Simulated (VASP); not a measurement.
# SiBN2 (Pna2_1) in VASP: single point with PBE

Aim: the single point of SiBN2 with PBE.

Program: VASP 6.6.1. These are calculated values, not measurements. Logs are shortened: lines on timing, memory, paths and dates and some standing lists are left out, and cuts for length are marked.

**1. The cell of the first run**

Symmetry: Pna2_1, No. 33, orthorhombic system. Conventional cell: a = 5.334 Å, b = 6.359 Å, c = 4.706 Å, α = 90.00°, β = 90.00°, γ = 90.00°. Within 2.4 Å of Si (site symmetry 1) lie 3 N at 1.71 to 1.74 Å and 1 B at 2.37 Å. B (site symmetry 1) has 3 N at 1.49 to 1.53 Å within 2.0 Å. N (site symmetry 1) has 2 B at 1.53 Å and 1 Si at 1.74 Å within 2.0 Å. N (site symmetry 1) has 1 B at 1.49 Å and 2 Si at 1.71 Å within 2.0 Å.

**2. Single point, PBE**

File INCAR:

```
ALGO     = Normal         # electronic algorithm
EDIFF    = 1E-6           # SCF threshold, eV
ENCUT    = 520            # plane-wave cutoff, eV
GGA      = PE             # functional
ISIF     = 2              # what is computed and relaxed
ISMEAR   = 0              # smearing method
LASPH    = True           # aspherical terms in the spheres
LCHARG   = False          # write CHGCAR
LREAL    = Auto         
LWAVE    = False          # write WAVECAR
NBANDS   = 48             # bands
NELM     = 80             # most SCF steps
PREC     = Accurate       # precision mode
SIGMA    = 0.1            # smearing width, eV
```

File KPOINTS:

```
k-points
0
Gamma
  6 6 8
```

File POSCAR:

```
SiBN2
1.0
    5.3343666415      0.0000000000      0.0000000000
    0.0000000000      6.3588312953      0.0000000000
    0.0000000000      0.0000000000      4.7058314939
Si B N
4 4 8
Direct
    0.8478035022      0.1525828302      0.0107220291
    0.1521964978      0.8474171698      0.5107220291
    0.6521964978      0.6525828302      0.5107220291
    0.3478035022      0.3474171698      0.0107220291
    0.6055230313      0.2815696306      0.5152151173
    0.3944769687      0.7184303694      0.0152151173
    0.8944769687      0.7815696306      0.0152151173
    0.1055230313      0.2184303694      0.5152151173
    0.1467117978      0.7656384957      0.8632638907
    0.5924774658      0.2389715254      0.8257989628
    0.8532882022      0.2343615043      0.3632638907
    0.4075225342      0.7610284746      0.3257989628
    0.3532882022      0.2656384957      0.3632638907
    0.9075225342      0.7389715254      0.3257989628
    0.6467117978      0.7343615043      0.8632638907
    0.0924774658      0.2610284746      0.8257989628
```

Potentials or basis: VASP PAW PBE potentials, release 64 (Si, B, N).

Command:

```console
$ cat potpaw_PBE.64/Si/POTCAR potpaw_PBE.64/B/POTCAR potpaw_PBE.64/N/POTCAR > POTCAR
$ mpirun -np 1 vasp_std > vasp.out
```

OUTCAR:

```text
EDIFF = 1E-6
   ENCUT = 520
   GGA = PE
   ISIF = 2
   ISMEAR = 0
   LASPH = True
   LREAL = Auto
   NELM = 80
   PREC = Accurate

 ion  position               nearest neighbor table
   1  0.848  0.153  0.011-  10 1.71  16 1.71  11 1.74   7 2.37   4 2.94   4 2.94
   2  0.152  0.847  0.511-  12 1.71  14 1.71   9 1.74   8 2.37   3 2.94   3 2.94
   3  0.652  0.653  0.511-  14 1.71  12 1.71  15 1.74   5 2.37   2 2.94   2 2.94
   4  0.348  0.347  0.011-  16 1.71  10 1.71  13 1.74   6 2.37   1 2.94   1 2.94
   5  0.606  0.282  0.515-  10 1.49  13 1.53  11 1.53   3 2.37
   6  0.394  0.718  0.015-  12 1.49  15 1.53   9 1.53   4 2.37
   7  0.894  0.782  0.015-  14 1.49   9 1.53  15 1.53   1 2.37
   8  0.106  0.218  0.515-  16 1.49  11 1.53  13 1.53   2 2.37
   9  0.147  0.766  0.863-   7 1.53   6 1.53   2 1.74
  10  0.592  0.239  0.826-   5 1.49   1 1.71   4 1.71
  11  0.853  0.234  0.363-   8 1.53   5 1.53   1 1.74
  12  0.408  0.761  0.326-   6 1.49   2 1.71   3 1.71
  13  0.353  0.266  0.363-   5 1.53   8 1.53   4 1.74
  14  0.908  0.739  0.326-   7 1.49   3 1.71   2 1.71
  15  0.647  0.734  0.863-   6 1.53   7 1.53   3 1.74
  16  0.092  0.261  0.826-   8 1.49   4 1.71   1 1.71

  LATTYP: Found a simple orthorhombic cell.
 ALAT       =     4.7058314939
 B/A-ratio  =     1.1335651624
 C/A-ratio  =     1.3512662541

  Lattice vectors:

 A1 = (   0.0000000000,   0.0000000000,   4.7058314939)
 A2 = (   5.3343666415,   0.0000000000,   0.0000000000)
 A3 = (   0.0000000000,   6.3588312953,   0.0000000000)

Analysis of symmetry for initial positions (statically):
=====================================================================
 Subroutine PRICEL returns:
 Original cell was already a primitive cell.

 Routine SETGRP: Setting up the symmetry group for a
 simple orthorhombic supercell.

 Subroutine GETGRP returns: Found  4 space group operations
 (whereof  1 operations were pure point group operations)
 out of a pool of  8 trial point group operations.

The static configuration has the point symmetry C_1 .
 The point group associated with its full space group is C_2v.

Analysis of symmetry for dynamics (positions and initial velocities):
=====================================================================
 Subroutine PRICEL returns:
 Original cell was already a primitive cell.

 Routine SETGRP: Setting up the symmetry group for a
 simple orthorhombic supercell.

 Subroutine GETGRP returns: Found  4 space group operations
 (whereof  1 operations were pure point group operations)
 out of a pool of  8 trial point group operations.

[... 137 lines left out ...]
   POTIM  = 0.5000    time-step for ionic-motion
   TEBEG  =    0.0;   TEEND  =   0.0 temperature during run
   PSTRESS=    0.0 pullay stress
   NELECT =      68.0000    total number of electrons
   NUPDOWN=      -1.0000    fix difference up-down
   EMIN   =  10.00;   EMAX   =-10.00  energy-range for DOS
   EFERMI =   0.00;   METHOD = LEGACY
   ISMEAR =     0;   SIGMA  =   0.10  broadening in eV -4-tet -1-fermi 0-gaus
   EFERMI_NEDOS =   21; number of points for ismear=-14 and -15
   IALGO  =     38    algorithm
   IMIX   =      4    mixing-type and parameters
     AMIX     =   0.40;   BMIX     =  1.00
     AMIX_MAG =   1.60;   BMIX_MAG =  1.00
  volume/ion in A,a.u.               =       9.98        67.32
  Fermi-wavevector in a.u.,A,eV,Ry     =   1.231815  2.327794 20.645060  1.517369
  Thomas-Fermi vector in A             =   2.366610
   LORBIT       =      0    0 simple, 1 ext, 2 COOP (PROOUT), +10 PAW based schemes
   GGA     = PE    functional components
   LHFCALC =     F    Hartree Fock is set to
   AEXX    =    0.0000 exact exchange contribution
   IVDW    =     0    specifies the selected vdW correction
   LEPSILON=     F    determine dielectric tensor
   LRPA    =     F    only Hartree local field effects (RPA)
 non-spin polarized calculation
 Gauss-broadening in eV      SIGMA  =   0.10
  energy-cutoff  :      520.00
  volume of cell :      159.62
 maximum number of plane-waves:      4334
 NGX is ok and might be reduce to    40
   NGX = 19   NGY = 23   NGZ = 17

 number of electron      68.0000004 magnetization

 Free energy of the ion-electron system (eV)
  ---------------------------------------------------
  ext. energy  EPLUGINS =         0.00000000
  ---------------------------------------------------
  free energy    TOTEN  =      -125.78409744 eV

  energy without entropy =     -125.77320022  energy(sigma->0) =     -125.77864883

 E-fermi :   6.3302     XC(G=0): -10.6396

 val. band max:        6.3259120908   @ k =   0.3333   0.3333   0.5000
 cond. band min:       6.3402116819   @ k =   0.3333   0.5000   0.2500
 fundamental gap:      0.0142995911
 Fermi energy:         6.3302035450

 k-point     1 :       0.0000    0.0000    0.0000
  band No.  band energies     occupation
      1     -12.7451      2.00000
      2     -12.1190      2.00000
      3     -10.0657      2.00000
      4      -9.9113      2.00000
      5      -9.8967      2.00000
      6      -9.6297      2.00000
[... 1165 lines left out ...]
     45      13.2591      0.00000
     46      13.5854      0.00000

 [... further k-points ...]

 [bands above 46 left out]

------------------------ aborting loop because EDIFF is reached ----------------------------------------

  FORCE on cell =-STRESS in cart. coord.  units (eV):
  Direction    XX          YY          ZZ          XY          YZ          ZX
  --------------------------------------------------------------------------------------
  -------------------------------------------------------------------------------------
  Total        0.0365570     -0.2289217     -0.0051163      0.0000000      0.0000000      0.0000000
  in kB        0.3669315     -2.2977402     -0.0513537      0.0000000      0.0000000      0.0000000
  external PRESSURE =      -0.6607208 kB  Pullay stress =       0.0000000 kB

 VOLUME and BASIS-vectors are now :
 -----------------------------------------------------------------------------
  energy-cutoff  :      520.00
  volume of cell :      159.62
      direct lattice vectors                 reciprocal lattice vectors
     5.334366641  0.000000000  0.000000000     0.187463680  0.000000000  0.000000000
     0.000000000  6.358831295  0.000000000     0.000000000  0.157261603  0.000000000
     0.000000000  0.000000000  4.705831494     0.000000000  0.000000000  0.212502297

 POSITION                                       TOTAL-FORCE (eV/Angst)
 -----------------------------------------------------------------------------------
      4.52249      0.97025      0.05046        -0.002090      0.014934      0.000988
      0.81187      5.38858      2.40337         0.002090     -0.014934      0.000988
      3.47906      4.14966      2.40337         0.002090      0.014934      0.000988
      1.85531      2.20917      0.05046        -0.002090     -0.014934      0.000988
      3.23008      1.79045      2.42452         0.004177     -0.002923     -0.001744
      2.10428      4.56838      0.07160        -0.004177      0.002923     -0.001744
[... 8 lines left out ...]
      3.44980      4.66968      4.06237         0.003742     -0.010933     -0.017290
      0.49331      1.65984      3.88607         0.002975     -0.009144      0.018046
 -----------------------------------------------------------------------------------
    total drift:                                0.000000      0.000000      0.006341

  FREE ENERGIE OF THE ION-ELECTRON SYSTEM (eV)
  ---------------------------------------------------
  free  energy   TOTEN  =      -125.7840974393 eV

  energy  without entropy=     -125.7732002168  energy(sigma->0) =     -125.77864883
```

OSZICAR:

```text
N       E                     dE             d eps       ncg     rms          rms(c)
DAV:   1     0.293279513084E+03    0.29328E+03   -0.33767E+04  7680   0.131E+03
DAV:   2    -0.114412854972E+03   -0.40769E+03   -0.39198E+03  9720   0.282E+02
DAV:   3    -0.139487215572E+03   -0.25074E+02   -0.24867E+02  9600   0.717E+01
DAV:   4    -0.139871518071E+03   -0.38430E+00   -0.38335E+00  9744   0.949E+00
DAV:   5    -0.139879307588E+03   -0.77895E-02   -0.77867E-02  9488   0.131E+00    0.251E+01
DAV:   6    -0.126115825829E+03    0.13763E+02   -0.47065E+01  8904   0.280E+01    0.118E+01
DAV:   7    -0.125905433040E+03    0.21039E+00   -0.26000E+00  9672   0.692E+00    0.612E+00
DAV:   8    -0.125785148136E+03    0.12028E+00   -0.23838E-01  9576   0.223E+00    0.220E+00
DAV:   9    -0.125781782612E+03    0.33655E-02   -0.45968E-02  9608   0.115E+00    0.328E-01
DAV:  10    -0.125783209964E+03   -0.14274E-02   -0.76217E-03  9560   0.404E-01    0.206E-01
DAV:  11    -0.125783875020E+03   -0.66506E-03   -0.10190E-03  9504   0.182E-01    0.699E-02
DAV:  12    -0.125784058986E+03   -0.18397E-03   -0.27669E-04  9496   0.999E-02    0.266E-02
DAV:  13    -0.125784096483E+03   -0.37497E-04   -0.80062E-05  9112   0.411E-02    0.107E-02
DAV:  14    -0.125784097439E+03   -0.95644E-06   -0.45095E-06  9464   0.133E-02
   1 F= -.12578410E+03 E0= -.12577865E+03  d E =-.108972E-01
```

It took 21 min on 1 thread of Intel Xeon Platinum 8259CL at 2.50GHz (Skylake/Cascade Lake), shared host; peak memory 0.48 GiB.

What came out:

```
Free energy            : -125.7841 eV
Pressure               : -0.1 GPa
Largest force          : 0.021 eV/Å
Band gap on the k mesh : zero (bands 34 and 35 overlap by 1.34 eV)
```

Forces in eV/Å, atoms in the order of the input:
```
Si  -0.002  0.015  0.001
Si   0.002 -0.015  0.001
Si   0.002  0.015  0.001
Si  -0.002 -0.015  0.001
B    0.004 -0.003 -0.002
B   -0.004  0.003 -0.002
B   -0.004 -0.003 -0.002
B    0.004  0.003 -0.002
N    0.004  0.011 -0.017
N    0.003  0.009  0.018
N   -0.004 -0.011 -0.017
N   -0.003 -0.009  0.018
N   -0.004  0.011 -0.017
N   -0.003  0.009  0.018
N    0.004 -0.011 -0.017
N    0.003 -0.009  0.018
```

Stress tensor (GPa, compression positive):
```
 0.04  0.00  0.00
 0.00 -0.23  0.00
 0.00  0.00 -0.01
```
